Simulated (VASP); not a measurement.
# MnIr (P4/mmm) in VASP: elastic constants with LDA

Aim: the elastic constants of MnIr with LDA.

Program: VASP 6.6.1. These are calculated values, not measurements. Logs are shortened: lines on timing, memory, paths and dates and some standing lists are left out, and cuts for length are marked.

**1. The cell of the first run**

Symmetry: P4/mmm, No. 123, tetragonal system. Conventional cell: a = 2.589 Å, b = 2.589 Å, c = 3.555 Å, α = 90.00°, β = 90.00°, γ = 90.00°. Mn (site symmetry 4/mmm) has 8 Ir at 2.55 Å and 4 Mn at 2.59 Å within 3.4 Å. Ir (site symmetry 4/mmm) has 8 Mn at 2.55 Å and 4 Ir at 2.59 Å within 3.4 Å.

**2. Elastic constants, LDA**

Input file INCAR:

```
SYSTEM = MnIr
PREC = Accurate
ENCUT = 600
EDIFF = 1E-8
ISMEAR = -1
SIGMA = 0.15
LREAL = .FALSE.
LASPH = .TRUE.
NELM = 60
ALGO = Normal
ISIF = 3
LWAVE = .FALSE.
LCHARG = .FALSE.
NBANDS = 18
IBRION = 6
NFREE = 2
POTIM = 0.015
NSW = 1
KPAR = 4
```

Input file KPOINTS:

```
regular mesh
0
G
  16 16 12
  0 0 0
```

Input file POSCAR:

```
MnIr
1.0
    2.5894799145      0.0000000000      0.0000000000
    0.0000000000      2.5894799145      0.0000000000
    0.0000000000      0.0000000000      3.5548246426
Mn Ir
1 1
Direct
    0.5000000000      0.5000000000      0.5000000000
    0.0000000000      0.0000000000      0.0000000000
```

Potentials or basis: VASP PAW LDA potentials, release 64 (Mn_pv, Ir).

Launch:

```console
$ cat potpaw_LDA.64/Mn_pv/POTCAR potpaw_LDA.64/Ir/POTCAR > POTCAR
$ mpirun -np 4 vasp_std > vasp.out
```

OUTCAR:

```text
SYSTEM = MnIr
   PREC = Accurate
   ENCUT = 600
   EDIFF = 1E-8
   ISMEAR = -1
   LREAL = .FALSE.
   LASPH = .TRUE.
   NELM = 60
   ISIF = 3
   IBRION = 6
   NFREE = 2
   POTIM = 0.015
   NSW = 1

 ion  position               nearest neighbor table
   1  0.500  0.500  0.500-   2 2.55   2 2.55   2 2.55   2 2.55   2 2.55   2 2.55   2 2.55   2 2.55

   2  0.000  0.000  0.000-   1 2.55   1 2.55   1 2.55   1 2.55   1 2.55   1 2.55   1 2.55   1 2.55

  LATTYP: Found a simple tetragonal cell.
 ALAT       =     2.5894799145
 C/A-ratio  =     1.3727948314

  Lattice vectors:

 A1 = (   2.5894799145,   0.0000000000,   0.0000000000)
 A2 = (   0.0000000000,   2.5894799145,   0.0000000000)
 A3 = (   0.0000000000,   0.0000000000,   3.5548246426)

Analysis of symmetry for initial positions (statically):
=====================================================================
 Subroutine PRICEL returns:
 Original cell was already a primitive cell.

 Routine SETGRP: Setting up the symmetry group for a
 simple tetragonal supercell.

 Subroutine GETGRP returns: Found 16 space group operations
 (whereof 16 operations were pure point group operations)
 out of a pool of 16 trial point group operations.

The static configuration has the point symmetry D_4h.

Analysis of symmetry for dynamics (positions and initial velocities):
=====================================================================
 Subroutine PRICEL returns:
 Original cell was already a primitive cell.

 Routine SETGRP: Setting up the symmetry group for a
 simple tetragonal supercell.

 Subroutine GETGRP returns: Found 16 space group operations
 (whereof 16 operations were pure point group operations)
 out of a pool of 16 trial point group operations.

The dynamic configuration has the point symmetry D_4h.

 Subroutine INISYM returns: Found 16 space group operations
 (whereof 16 operations are pure point group operations),
 and found     1 'primitive' translations

----------------------------------------------------------------------------------------

                                     Primitive cell

  volume of cell :      23.8365

  direct lattice vectors                    reciprocal lattice vectors
     2.589479915  0.000000000  0.000000000     0.386177933  0.000000000  0.000000000
     0.000000000  2.589479915  0.000000000     0.000000000  0.386177933  0.000000000
     0.000000000  0.000000000  3.554824643     0.000000000  0.000000000  0.281307828

  length of vectors
     2.589479915  2.589479915  3.554824643     0.386177933  0.386177933  0.281307828

  position of ions in fractional coordinates (direct lattice)
     0.500000000  0.500000000  0.500000000
     0.000000000  0.000000000  0.000000000

  ion indices of the primitive-cell ions
   primitive index   ion index
                 1           1
                 2           2

----------------------------------------------------------------------------------------

 KPOINTS: regular mesh

Automatic generation of k-mesh.
 Grid dimensions read from file:
 generate k-points for:   16   16   12

 Generating k-lattice:

  Cartesian coordinates                     Fractional coordinates (reciprocal lattice)
     0.024136121  0.000000000  0.000000000     0.062500000  0.000000000  0.000000000
     0.000000000  0.024136121  0.000000000     0.000000000  0.062500000  0.000000000
     0.000000000  0.000000000  0.023442319     0.000000000  0.000000000  0.083333333

  Length of vectors
     0.024136121  0.024136121  0.023442319

  Shift w.r.t. Gamma in fractional coordinates (k-lattice)
     0.000000000  0.000000000  0.000000000

 Subroutine IBZKPT returns following result:
 ===========================================

 Found    315 irreducible k-points:

 Following reciprocal coordinates:
            Coordinates               Weight
  0.000000  0.000000  0.000000      1.000000
  0.062500  0.000000  0.000000      4.000000
  0.125000  0.000000  0.000000      4.000000
  0.187500  0.000000  0.000000      4.000000
  0.250000  0.000000  0.000000      4.000000
  0.312500  0.000000  0.000000      4.000000
[... 16 lines left out ...]
  0.437500  0.125000  0.000000      8.000000
  0.500000  0.125000  0.000000      4.000000
[... 25 lines left out ...]
   ISIF   =      3    stress and relaxation
   ISYM   =      2    0-nonsym 1-usesym 2-fastsym
   POTIM  = 0.0150    time-step for ionic-motion
   TEBEG  =    0.0;   TEEND  =   0.0 temperature during run
   PSTRESS=    0.0 pullay stress
   NELECT =      22.0000    total number of electrons
   NUPDOWN=      -1.0000    fix difference up-down
   EMIN   =  10.00;   EMAX   =-10.00  energy-range for DOS
   EFERMI =   0.00;   METHOD = LEGACY
   ISMEAR =    -1;   SIGMA  =   0.15  broadening in eV -4-tet -1-fermi 0-gaus
   EFERMI_NEDOS =   21; number of points for ismear=-14 and -15
   IALGO  =     38    algorithm
   IMIX   =      4    mixing-type and parameters
     AMIX     =   0.40;   BMIX     =  1.00
     AMIX_MAG =   1.60;   BMIX_MAG =  1.00
  volume/ion in A,a.u.               =      11.92        80.43
  Fermi-wavevector in a.u.,A,eV,Ry     =   1.593925  3.012082 34.566933  2.540598
  Thomas-Fermi vector in A             =   2.692079
   LORBIT       =      0    0 simple, 1 ext, 2 COOP (PROOUT), +10 PAW based schemes
   GGA     = CA    functional components
   LHFCALC =     F    Hartree Fock is set to
   AEXX    =    0.0000 exact exchange contribution
   IVDW    =     0    specifies the selected vdW correction
   LEPSILON=     F    determine dielectric tensor
   LRPA    =     F    only Hartree local field effects (RPA)
 finite differences with symmetry
 non-spin polarized calculation
  energy-cutoff  :      600.00
  volume of cell :       23.84
 maximum number of plane-waves:       814
 NGX is ok and might be reduce to    24
   NGX = 11   NGY = 11   NGZ = 15

--------------------------------------- Ionic step        1  -------------------------------------------

 number of electron      22.0000003 magnetization

 Free energy of the ion-electron system (eV)
  ---------------------------------------------------
  ext. energy  EPLUGINS =         0.00000000
  ---------------------------------------------------
  free energy    TOTEN  =       -20.79523421 eV

  energy without entropy =      -20.60752410  energy(sigma->0) =      -20.70137916

------------------------ aborting loop because EDIFF is reached ----------------------------------------

  FORCE on cell =-STRESS in cart. coord.  units (eV):
  Direction    XX          YY          ZZ          XY          YZ          ZX
  --------------------------------------------------------------------------------------
  -------------------------------------------------------------------------------------
  Total        1.0241837      1.0241837      0.9659936      0.0000000     -0.0000000      0.0000000
  in kB       68.8406804     68.8406804     64.9294273      0.0000000     -0.0000000      0.0000000
  external PRESSURE =      67.5369294 kB  Pullay stress =       0.0000000 kB
[... 89 lines left out ...]
  FREE ENERGIE OF THE ION-ELECTRON SYSTEM (eV)
  ---------------------------------------------------
  free  energy   TOTEN  =       -20.7658911522 eV

  energy  without entropy=      -20.5822318761  energy(sigma->0) =      -20.67406151

[... ionic steps 4 to 18 ...]

--------------------------------------- Ionic step       19  -------------------------------------------

 number of electron      22.0000003 magnetization

------------------------ aborting loop because EDIFF is reached ----------------------------------------
[... 67 lines left out ...]
--------------------------------------- Ionic step       21  -------------------------------------------

 number of electron      22.0000002 magnetization

 Free energy of the ion-electron system (eV)
  ---------------------------------------------------
  ext. energy  EPLUGINS =         0.00000000
  ---------------------------------------------------
  free energy    TOTEN  =       -20.79460695 eV

  energy without entropy =      -20.60704962  energy(sigma->0) =      -20.70082828

 E-fermi :  10.9608     XC(G=0): -14.4909

 val. band max:       10.9579505961   @ k =   0.1875   0.0000   0.1667
 cond. band min:      10.9626659886   @ k =   0.5000   0.0625   0.0000
 fundamental gap:      0.0047153925
 Fermi energy:        10.9608379624

 k-point     1 :       0.0000    0.0000    0.0000
  band No.  band energies     occupation
      1     -36.8092      2.00000
      2     -36.5952      2.00000
      3     -36.5952      2.00000
      4       0.6454      2.00000
      5       3.9610      2.00000
      6       4.0074      2.00000
[... 481 lines left out ...]
      5       5.6997      2.00000
      6       6.1249      2.00000
[... 10 lines left out ...]
     17      24.6523      0.00000
     18      25.9870      0.00000

 [... further k-points ...]
[... 5 lines left out ...]
  --------------------------------------------------------------------------------------
  -------------------------------------------------------------------------------------
  Total        1.0289740      1.0289740      0.9714187      0.0000000      0.0000000      0.0000000
  in kB       69.1626630     69.1626630     65.2940729      0.0000000      0.0000000      0.0000000
  external PRESSURE =      67.8731330 kB  Pullay stress =       0.0000000 kB
[... 17 lines left out ...]
  FREE ENERGIE OF THE ION-ELECTRON SYSTEM (eV)
  ---------------------------------------------------
  free  energy   TOTEN  =       -20.7946069497 eV

  energy  without entropy=      -20.6070496158  energy(sigma->0) =      -20.70082828

 INTERNAL STRAIN TENSORS FROM STRAINED CELLS
 ============================================

 INTERNAL STRAIN TENSOR FOR ION    1 for displacements in x,y,z  (eV/Angst):
          X           Y           Z          XY          YZ          ZX
  --------------------------------------------------------------------------------
  x     0.00000     0.00000     0.00000     0.00000     0.00000    -0.00000
  y     0.00000     0.00000     0.00000     0.00000     0.00000     0.00000
  z     0.00000     0.00000     0.00000     0.00000     0.00000     0.00000

 INTERNAL STRAIN TENSORS FROM DISPLACED ATOMS
 ============================================

 INTERNAL STRAIN TENSOR FOR ION    1 for displacements in x,y,z  (eV/Angst):
          X           Y           Z          XY          YZ          ZX
  --------------------------------------------------------------------------------
  x     0.00000     0.00000     0.00000     0.00000     0.00000     0.00000
  y     0.00000     0.00000     0.00000     0.00000     0.00000     0.00000
  z     0.00000     0.00000     0.00000     0.00000     0.00000     0.00000

 INTERNAL STRAIN TENSOR FOR ION    2 for displacements in x,y,z  (eV/Angst):
          X           Y           Z          XY          YZ          ZX
  --------------------------------------------------------------------------------
  x     0.00000     0.00000     0.00000     0.00000     0.00000     0.00000
  y     0.00000     0.00000     0.00000     0.00000     0.00000     0.00000
  z     0.00000     0.00000     0.00000     0.00000     0.00000     0.00000

 Eigenvectors and eigenvalues of the dynamical matrix
 ----------------------------------------------------

   1 f  =    5.657339 THz    35.546109 2PiTHz  188.708516 cm-1    23.396864 meV
             X         Y         Z           dx          dy          dz
      1.294740  1.294740  1.777412     0.000000   -0.000000   -0.882289
      0.000000  0.000000  0.000000    -0.000000    0.000000    0.470708
[... 21 lines left out ...]
   6 f/i=    0.004850 THz     0.030475 2PiTHz    0.161786 cm-1     0.020059 meV
             X         Y         Z           dx          dy          dz
      1.294740  1.294740  1.777412    -0.000000    0.000000    0.470708
      0.000000  0.000000  0.000000    -0.000000    0.000000    0.882289

--------------------------------------------------------------------------------------------------------

 ELASTIC MODULI CONTR FROM IONIC RELAXATION (kBar)
 Direction    XX          YY          ZZ          XY          YZ          ZX
 --------------------------------------------------------------------------------
 XX           0.0000      0.0000      0.0000      0.0000      0.0000      0.0000
 YY           0.0000      0.0000      0.0000      0.0000      0.0000      0.0000
 ZZ           0.0000      0.0000      0.0000      0.0000      0.0000      0.0000
 XY           0.0000      0.0000      0.0000      0.0000      0.0000      0.0000
 YZ           0.0000      0.0000      0.0000      0.0000      0.0000      0.0000
 ZX           0.0000      0.0000      0.0000      0.0000      0.0000      0.0000
 --------------------------------------------------------------------------------

 TOTAL ELASTIC MODULI (kBar)
 Direction    XX          YY          ZZ          XY          YZ          ZX
 --------------------------------------------------------------------------------
 XX        7912.7179   1323.3035   2641.9944      0.0000      0.0000      0.0000
 YY        1323.3035   7912.7179   2641.9944      0.0000      0.0000      0.0000
 ZZ        2641.9944   2641.9944   5927.2240      0.0000      0.0000      0.0000
 XY           0.0000      0.0000      0.0000   1491.3258      0.0000      0.0000
 YZ           0.0000      0.0000      0.0000      0.0000   2905.1145      0.0000
 ZX           0.0000      0.0000      0.0000      0.0000      0.0000   2905.1145
 --------------------------------------------------------------------------------
```

It took 29 min on 4 MPI ranks of Oxide Virtual Turin-like, shared host; peak memory 0.8 GiB.

Results:

```
Voigt bulk modulus            : 395 GPa
Highest phonon frequency at Γ : 189 cm⁻¹
```

Phonon frequencies in cm⁻¹ (negative: imaginary):
```csv
q point,frequencies
"(0.000, 0.000, 0.000)",0 0 0 178 178 189
```

Elastic tensor in Voigt notation (GPa, in the Cartesian axes of the cell as first typed):
```
798 139 271   0   0   0
139 798 271   0   0   0
271 271 599   0   0   0
  0   0   0 291   0   0
  0   0   0   0 291   0
  0   0   0   0   0 149
```

Clamped-ion elastic tensor (GPa):
```
798 139 271   0   0   0
139 798 271   0   0   0
271 271 599   0   0   0
  0   0   0 291   0   0
  0   0   0   0 291   0
  0   0   0   0   0 149
```

Note on the elastic constants: the cell is under a pressure of 6.8 GPa, the mean of the first three numbers on OUTCAR's first "in kB" line. By convention, VASP's IBRION = 6 tables give the curvature of the energy in logarithmic strain, while the moduli and stability follow from the slopes of stress against strain. In a stressed cell the two differ by the pressure in the nine constants of the upper-left block (C11, C12, …, C33). So 6.8 GPa was added to those nine, and the others, such as C44, are unchanged. That makes C11 798 GPa in place of 791, and the Voigt bulk modulus 395 GPa in place of 389. The table in the OUTCAR excerpt is as VASP printed it.

Caveat: the cell is under stress, which shifts elastic constants; spin-orbit coupling is left out, which moves the levels of the heavy elements; the run has no spin polarisation.
